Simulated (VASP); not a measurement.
Write the native input for VASP 6.6.1 that does the following.

* Task: single point
* Functional: PBEsol
* Potentials or basis: VASP PAW PBE potentials, release 64 (H, Si, O)
* Cutoff: 520 eV
* k mesh: 2 × 2 × 1
* Occupations: fermi-dirac, width 0.02 eV
* Spin: collinear spin, ferromagnetic start
* Starting moments: [0.0, 0.0, 0.0, 0.0, 0.0, 0.0, 0.0, 0.0, 0.0, 0.0, 0.0, 0.0, 0.0, 0.0, 0.0, 0.0, 0.0, 0.0, 0.0, 0.0, 0.0, 0.0, 0.0, 1.0] μB
* Dipole correction: no
* Further INCAR settings: LREAL = Auto; ALGO = Normal; EDIFF = 1e-06; NBANDS = 60

The structure of Si16H7O lies in POSCAR:

```
Si16H7O
1.0
    7.6791800000      0.0000000000      0.0000000000
    3.8395900000      6.6503650000      0.0000000000
    0.0000000000      0.0000000000     17.8687650000
H Si O
7 16 1
Direct
    0.1666668792      0.1666675438      0.0559635767
    0.6666681814      0.1666675438      0.0559635767
    0.1666662146      0.6666701752      0.0559635767
    0.6666675168      0.6666701752      0.0559635767
    0.4986847739      0.0129466578      0.4348257980
    0.0578359410      0.4718387637      0.4357212152
    0.6162655612      0.5419552160      0.4447817183
    0.1666668792      0.1666675438      0.1399089417
    0.6666681814      0.1666675438      0.1399089417
    0.1666662146      0.6666701752      0.1399089417
    0.6666675168      0.6666701752      0.1399089417
   -0.1725435757      0.3455299070      0.1833478699
    0.3465472400      0.3199824371      0.1900970772
   -0.1612750500      0.8253381581      0.1873548620
    0.3396386162      0.8353376093      0.1779305957
   -0.1846535773      0.3356056397      0.3076653591
    0.3227697702      0.3034419915      0.3189532125
   -0.1680303557      0.8301499241      0.3186677983
    0.3254511411      0.8238645548      0.3113085879
   -0.0146764053      0.0185704093      0.3495373071
    0.4877065901     -0.0156232026      0.3537793463
   -0.0070915599      0.5035061985      0.3506453860
    0.5300237409      0.5342112801      0.3712791567
    0.4452389644      0.3787461290      0.3734841216
```

One way to write it, as run:

INCAR

```
SYSTEM = Si16H7O
ALGO     = Normal         ! electronic algorithm
EDIFF    = 1E-6           ! SCF threshold, eV
ENCUT    = 520            ! plane-wave cutoff, eV
GGA      = PS             ! functional
ISIF     = 2              ! what is computed and relaxed
ISMEAR   = -1             ! smearing method
ISPIN    = 2              ! spin polarisation
LASPH    = .TRUE.         ! aspherical terms in the spheres
LCHARG   = .TRUE.         ! write CHGCAR
LELF     = .TRUE.         ! ELF
LORBIT   = 11             ! projections on sites
LREAL    = Auto         
LVHAR    = .TRUE.       
LWAVE    = .FALSE.        ! write WAVECAR
MAGMOM   = 0 0 0 0 0 0 0 0 0 0 0 0 0 0 0 0 0 0 0 0 0 0 0 1 ! initial moments
NBANDS   = 60             ! bands
NELM     = 150            ! most SCF steps
PREC     = Accurate       ! precision mode
SIGMA    = 0.02           ! smearing width, eV
```

KPOINTS

```
k-points
0
G
  2 2 1
  0 0 0
```

Potentials or basis: VASP PAW PBE potentials, release 64 (H, Si, O).

Launch:

```console
$ cat potpaw_PBE.64/H/POTCAR potpaw_PBE.64/Si/POTCAR potpaw_PBE.64/O/POTCAR > POTCAR
$ mpirun -np 1 vasp_std > vasp.out
```

It gave:

```yaml
Largest_force: 1.931 eV/Å
Band_gap_on_the_k_mesh: 0.47 eV, direct
Net_moment: 1.00 μB per cell
Site_moments: H +0.00, +0.01, -0.00; Si -0.00, +0.03, +0.02, +0.00, +0.23; O +0.00 μB
Valence_electrons_inside_the_program's_atomic_spheres: H 0.56, 0.57, 0.53; Si 1.70, 1.69, 1.74, 1.73, 1.71, 1.77, 1.67, 1.78; O 5.19
```

Caveat: the k points lie up to 0.47 Å⁻¹ apart; the PAW data sets were made with another functional, which shifts forces and pressure a little.

Wall time 12 min on 1 thread of Intel(R) Xeon(R) Platinum 8559C (Emerald Rapids), with other jobs on the host, peak memory 1.5 GiB.
